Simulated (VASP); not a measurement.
# Rh (Fm-3m) in VASP: notebook

Rh is run at these levels: PBEsol; tasks: single point.

Everything below comes from runs of VASP 6.6.1. Logs are shortened: lines on timing, memory, paths and dates and some standing lists are left out, and cuts for length are marked.

## 1. The cell of the first run

Symmetry: Fm-3m, No. 225, cubic system. Conventional cell: a = 3.796 Å, b = 3.796 Å, c = 3.796 Å, α = 90.00°, β = 90.00°, γ = 90.00°. Within 3.5 Å of Rh (site symmetry m-3m) lie 12 Rh at 2.68 Å.

## 2. Single point, PBEsol

INCAR reads:

```
SYSTEM = Rh
PREC = Accurate
ENCUT = 520
EDIFF = 1E-7
ISMEAR = 0
SIGMA = 0.1
LREAL = .FALSE.
LASPH = .TRUE.
NELM = 60
ALGO = Normal
ISIF = 2
LWAVE = .FALSE.
LCHARG = .FALSE.
GGA = PS
NBANDS = 14
```

KPOINTS reads:

```
regular mesh
0
G
  8 8 8
  0 0 0
```

POSCAR reads:

```
Rh
1.0
    0.0000000000      1.8978500000      1.8978500000
    1.8978500000      0.0000000000      1.8978500000
    1.8978500000      1.8978500000      0.0000000000
Rh
1
Direct
    0.0000000000      0.0000000000      0.0000000000
```

Potentials or basis: VASP PAW PBE potentials, release 64 (Rh_pv).

Launch:

```bash
$ cat potpaw_PBE.64/Rh_pv/POTCAR > POTCAR
$ mpirun -np 1 vasp_std > vasp.out
```

OUTCAR:

```text
SYSTEM = Rh
   PREC = Accurate
   ENCUT = 520
   EDIFF = 1E-7
   ISMEAR = 0
   LREAL = .FALSE.
   LASPH = .TRUE.
   NELM = 60
   ISIF = 2
   GGA = PS

 ion  position               nearest neighbor table
   1  0.000  0.000  0.000-

  LATTYP: Found a face centered cubic cell.
 ALAT       =     3.7957000000

  Lattice vectors:

 A1 = (   0.0000000000,   1.8978500000,   1.8978500000)
 A2 = (   1.8978500000,   0.0000000000,   1.8978500000)
 A3 = (   1.8978500000,   1.8978500000,   0.0000000000)

Analysis of symmetry for initial positions (statically):
=====================================================================
 Subroutine PRICEL returns:
 Original cell was already a primitive cell.

 Routine SETGRP: Setting up the symmetry group for a
 face centered cubic supercell.

 Subroutine GETGRP returns: Found 48 space group operations
 (whereof 48 operations were pure point group operations)
 out of a pool of 48 trial point group operations.

The static configuration has the point symmetry O_h .

Analysis of symmetry for dynamics (positions and initial velocities):
=====================================================================
 Subroutine PRICEL returns:
 Original cell was already a primitive cell.

 Routine SETGRP: Setting up the symmetry group for a
 face centered cubic supercell.

 Subroutine GETGRP returns: Found 48 space group operations
 (whereof 48 operations were pure point group operations)
 out of a pool of 48 trial point group operations.

The dynamic configuration has the point symmetry O_h .

 Subroutine INISYM returns: Found 48 space group operations
 (whereof 48 operations are pure point group operations),
 and found     1 'primitive' translations

----------------------------------------------------------------------------------------

                                     Primitive cell

  volume of cell :      13.6715

  direct lattice vectors                    reciprocal lattice vectors
     0.000000000  1.897850000  1.897850000    -0.263456016  0.263456016  0.263456016
     1.897850000  0.000000000  1.897850000     0.263456016 -0.263456016  0.263456016
     1.897850000  1.897850000  0.000000000     0.263456016  0.263456016 -0.263456016

  length of vectors
     2.683965209  2.683965209  2.683965209     0.456319205  0.456319205  0.456319205

  position of ions in fractional coordinates (direct lattice)
     0.000000000  0.000000000  0.000000000

  ion indices of the primitive-cell ions
   primitive index   ion index
                 1           1

----------------------------------------------------------------------------------------

 KPOINTS: regular mesh

Automatic generation of k-mesh.
 Grid dimensions read from file:
 generate k-points for:    8    8    8

 Generating k-lattice:

  Cartesian coordinates                     Fractional coordinates (reciprocal lattice)
    -0.032932002  0.032932002  0.032932002     0.125000000  0.000000000  0.000000000
     0.032932002 -0.032932002  0.032932002     0.000000000  0.125000000  0.000000000
     0.032932002  0.032932002 -0.032932002     0.000000000  0.000000000  0.125000000

  Length of vectors
     0.057039901  0.057039901  0.057039901

  Shift w.r.t. Gamma in fractional coordinates (k-lattice)
     0.000000000  0.000000000  0.000000000

 Subroutine IBZKPT returns following result:
 ===========================================

 Found     29 irreducible k-points:

 Following reciprocal coordinates:
            Coordinates               Weight
  0.000000  0.000000  0.000000      1.000000
  0.125000  0.000000  0.000000      8.000000
  0.250000  0.000000  0.000000      8.000000
  0.375000  0.000000  0.000000      8.000000
  0.500000  0.000000  0.000000      4.000000
  0.125000  0.125000  0.000000      6.000000
[... 16 lines left out ...]
  0.500000  0.250000  0.125000     48.000000
 -0.375000  0.250000  0.125000     24.000000
 [... further k-points ...]
   k-points           NKPTS =     29   k-points in BZ     NKDIM =     29   number of bands    NBANDS=     14
   number of dos      NEDOS =    301   number of ions     NIONS =      1
   total plane-waves  NPLWV =   8000
   dimension x,y,z NGX =    20 NGY =   20 NGZ =   20
   dimension x,y,z NGXF=    40 NGYF=   40 NGZF=   40
   ions per type =               1
   NGX,Y,Z   is equivalent  to a cutoff of  12.39, 12.39, 12.39 a.u.
   NGXF,Y,Z  is equivalent  to a cutoff of  24.78, 24.78, 24.78 a.u.
 SYSTEM =  Rh
   PREC   = accura    normal or accurate (medium, high low for compatibility)
   ISTART =      0    job   : 0-new  1-cont  2-samecut
   ICHARG =      2    charge: 1-file 2-atom 10-const
   ISPIN  =      1    spin polarized calculation?
   LNONCOLLINEAR =      F non collinear calculations
   LSORBIT =      F    spin-orbit coupling
   LASPH  =      T    aspherical Exc in radial PAW
   ENCUT  =  520.0 eV  38.22 Ry    6.18 a.u.   4.99  4.99  4.99*2*pi/ulx,y,z
   NELM   =     60;   NELMIN=  2; NELMDL= -5     # of ELM steps
   EDIFF  = 0.1E-06   stopping-criterion for ELM
   LREAL  =      F    real-space projection
   EDIFFG = 0.1E-05   stopping-criterion for IOM
   NSW    =      0    number of steps for IOM
   IBRION =     -1    ionic relax: 0-MD 1-quasi-New 2-CG
   NFREE  =      0    steps in history (QN), initial steepest desc. (CG)
   ISIF   =      2    stress and relaxation
   ISYM   =      2    0-nonsym 1-usesym 2-fastsym
   POTIM  = 0.5000    time-step for ionic-motion
   TEBEG  =    0.0;   TEEND  =   0.0 temperature during run
   PSTRESS=    0.0 pullay stress
   NELECT =      15.0000    total number of electrons
   NUPDOWN=      -1.0000    fix difference up-down
   EMIN   =  10.00;   EMAX   =-10.00  energy-range for DOS
   EFERMI =   0.00;   METHOD = LEGACY
   ISMEAR =     0;   SIGMA  =   0.10  broadening in eV -4-tet -1-fermi 0-gaus
   EFERMI_NEDOS =   21; number of points for ismear=-14 and -15
   IALGO  =     38    algorithm
   IMIX   =      4    mixing-type and parameters
     AMIX     =   0.40;   BMIX     =  1.00
     AMIX_MAG =   1.60;   BMIX_MAG =  1.00
  volume/ion in A,a.u.               =      13.67        92.26
  Fermi-wavevector in a.u.,A,eV,Ry     =   1.688496  3.190795 38.790465  2.851019
  Thomas-Fermi vector in A             =   2.770792
   LORBIT       =      0    0 simple, 1 ext, 2 COOP (PROOUT), +10 PAW based schemes
   GGA     = PS    functional components
   LHFCALC =     F    Hartree Fock is set to
   AEXX    =    0.0000 exact exchange contribution
   IVDW    =     0    specifies the selected vdW correction
   LEPSILON=     F    determine dielectric tensor
   LRPA    =     F    only Hartree local field effects (RPA)
 non-spin polarized calculation
 Gauss-broadening in eV      SIGMA  =   0.10
  energy-cutoff  :      520.00
  volume of cell :       13.67
 maximum number of plane-waves:       380
   NGX =  9   NGY =  9   NGZ =  9

 number of electron      15.0000007 magnetization

 Free energy of the ion-electron system (eV)
  ---------------------------------------------------
  ext. energy  EPLUGINS =         0.00000000
  ---------------------------------------------------
  free energy    TOTEN  =        -8.10509070 eV

  energy without entropy =       -8.09523662  energy(sigma->0) =       -8.10016366

 E-fermi :  11.8966     XC(G=0): -14.2497

 val. band max:       11.8698592253   @ k =  -0.3750   0.2500   0.0000
 cond. band min:      11.9676799808   @ k =   0.3750   0.0000   0.0000
 fundamental gap:      0.0978207555
 Fermi energy:        11.8965912682

 k-point     1 :       0.0000    0.0000    0.0000
  band No.  band energies     occupation
      1     -34.4492      2.00000
      2     -34.4492      2.00000
      3     -34.4492      2.00000
      4       3.7621      2.00000
      5       8.7533      2.00000
      6       8.7533      2.00000
      7       8.7533      2.00000
      8      10.8979      2.00000
      9      10.8979      2.00000
     10      27.7775      0.00000
     11      32.2819      0.00000
     12      33.2736      0.00000
     13      33.2736      0.00000
     14      33.2736      0.00000

 k-point     2 :       0.1250    0.0000    0.0000
  band No.  band energies     occupation
      1     -34.5629      2.00000
      2     -34.4645      2.00000
      3     -34.4645      2.00000
      4       4.3695      2.00000
      5       8.5136      2.00000
      6       8.9712      2.00000
      7       8.9712      2.00000
      8      10.7952      2.00000
      9      10.7952      2.00000
     10      28.6085      0.00000
     11      30.7140      0.00000
     12      32.2843      0.00000
     13      34.1778      0.00000
     14      34.1778      0.00000

 k-point     3 :       0.2500    0.0000    0.0000
  band No.  band energies     occupation
      1     -34.8323      2.00000
      2     -34.5014      2.00000
      3     -34.5014      2.00000
      4       5.5755      2.00000
      5       8.6026      2.00000
      6       9.1250      2.00000
      7       9.1250      2.00000
      8      11.0539      2.00000
      9      11.0539      2.00000
     10      26.9492      0.00000
     11      29.3920      0.00000
     12      32.2833      0.00000
     13      36.2929      0.00000
     14      36.2929      0.00000
[... 324 lines left out ...]
 k-point    23 :       0.5000    0.2500    0.1250
  band No.  band energies     occupation
      1     -35.0388      2.00000
      2     -34.7245      2.00000
      3     -34.5927      2.00000
      4       6.8618      2.00000
      5       7.9189      2.00000
      6       8.4423      2.00000
      7      10.1416      2.00000
      8      11.7536      1.95691
      9      15.0070      0.00000
     10      23.4923      0.00000
     11      27.7435      0.00000
     12      29.5904      0.00000
     13      32.2865      0.00000
     14      34.2584      0.00000

 k-point    24 :      -0.3750    0.2500    0.1250
  band No.  band energies     occupation
      1     -35.0995      2.00000
      2     -34.7507      2.00000
      3     -34.6164      2.00000
      4       6.7919      2.00000
      5       7.6764      2.00000
      6       9.1622      2.00000
      7       9.8528      2.00000
      8      12.2692      0.00000
      9      17.2754      0.00000
     10      20.3013      0.00000
     11      27.9308      0.00000
     12      28.6883      0.00000
     13      32.2874      0.00000
     14      33.0188      0.00000

 [... further k-points ...]

------------------------ aborting loop because EDIFF is reached ----------------------------------------

  FORCE on cell =-STRESS in cart. coord.  units (eV):
  Direction    XX          YY          ZZ          XY          YZ          ZX
  --------------------------------------------------------------------------------------
  -------------------------------------------------------------------------------------
  Total       -0.2326994     -0.2326994     -0.2326994      0.0000000     -0.0000000      0.0000000
  in kB      -27.2703226    -27.2703226    -27.2703226      0.0000000     -0.0000000      0.0000000
  external PRESSURE =     -27.2703226 kB  Pullay stress =       0.0000000 kB

 VOLUME and BASIS-vectors are now :
 -----------------------------------------------------------------------------
  energy-cutoff  :      520.00
  volume of cell :       13.67
      direct lattice vectors                 reciprocal lattice vectors
     0.000000000  1.897850000  1.897850000    -0.263456016  0.263456016  0.263456016
     1.897850000  0.000000000  1.897850000     0.263456016 -0.263456016  0.263456016
     1.897850000  1.897850000  0.000000000     0.263456016  0.263456016 -0.263456016

 POSITION                                       TOTAL-FORCE (eV/Angst)
 -----------------------------------------------------------------------------------
      0.00000      0.00000      0.00000         0.000000      0.000000      0.000000
 -----------------------------------------------------------------------------------
    total drift:                                0.000000     -0.000000     -0.000000

  FREE ENERGIE OF THE ION-ELECTRON SYSTEM (eV)
  ---------------------------------------------------
  free  energy   TOTEN  =        -8.1050907011 eV

  energy  without entropy=       -8.0952366219  energy(sigma->0) =       -8.10016366
```

Wall time 5.2 s (1 thread of Intel Xeon Platinum 8259CL at 2.50GHz (Skylake/Cascade Lake), shared host); peak memory 0.12 GiB.

What came out:

| Item | Value |
| --- | --- |
| Free energy | -8.1051 eV |
| Pressure | -2.7 GPa |

Caveat: the PAW data sets were made with another functional, which shifts forces and pressure a little.

## 3. Single point, PBEsol

This run uses another cell than the first one, of 13.50 Å³/atom, 0.988 times its volume.

INCAR reads:

```
SYSTEM = Rh
ALGO     = Fast           ! electronic algorithm
EDIFF    = 1E-6           ! SCF threshold, eV
ENCUT    = 520            ! plane-wave cutoff, eV
GGA      = PS             ! functional
ISIF     = 2              ! what is computed and relaxed
ISMEAR   = 0              ! smearing method
LASPH    = .True.         ! aspherical terms in the spheres
LCHARG   = .True.         ! write CHGCAR
LELF     = .True.         ! ELF
LREAL    = .False.        ! projectors in reciprocal space
LVHAR    = .True.       
LWAVE    = .False.        ! write WAVECAR
NBANDS   = 14             ! bands
NELM     = 60             ! most SCF steps
PREC     = Accurate       ! precision mode
SIGMA    = 0.1            ! smearing width, eV
```

KPOINTS reads:

```
k-points
0
Gamma
  18 18 18
  0 0 0
```

POSCAR reads:

```
Rh
1.0
    0.0000000000      1.8899900488      1.8899900488
    1.8899900488      0.0000000000      1.8899900488
    1.8899900488      1.8899900488      0.0000000000
Rh
1
Direct
    0.0000000000      0.0000000000      0.0000000000
```

Potentials or basis: VASP PAW PBE potentials, release 64 (Rh_pv).

Launch:

```bash
$ cat potpaw_PBE.64/Rh_pv/POTCAR > POTCAR
$ mpirun -np 1 vasp_std > vasp.out
```

It took 24 s on 1 thread of Intel Xeon Platinum 8259CL at 2.50GHz (Skylake/Cascade Lake), shared host; peak memory 0.15 GiB.

It converged, with:

```yaml
Free_energy: -8.1412 eV
Pressure: -0.2 GPa
```

Levels at points of the mesh, in eV from the Fermi level:
```tsv
k point	band 5	band 6	band 7	band 8	band 9	band 10
(0.00, 0.00, 0.00)	-3.19	-3.19	-3.19	-1.02	-1.02	15.91
(0.50, 0.00, 0.00)	-3.27	-3.27	0.59	0.59	0.62	8.77
(0.50, 0.50, 0.00)	-6.15	0.57	1.01	1.01	3.19	12.45
```

Caveat: the PAW data sets were made with another functional, which shifts forces and pressure a little.
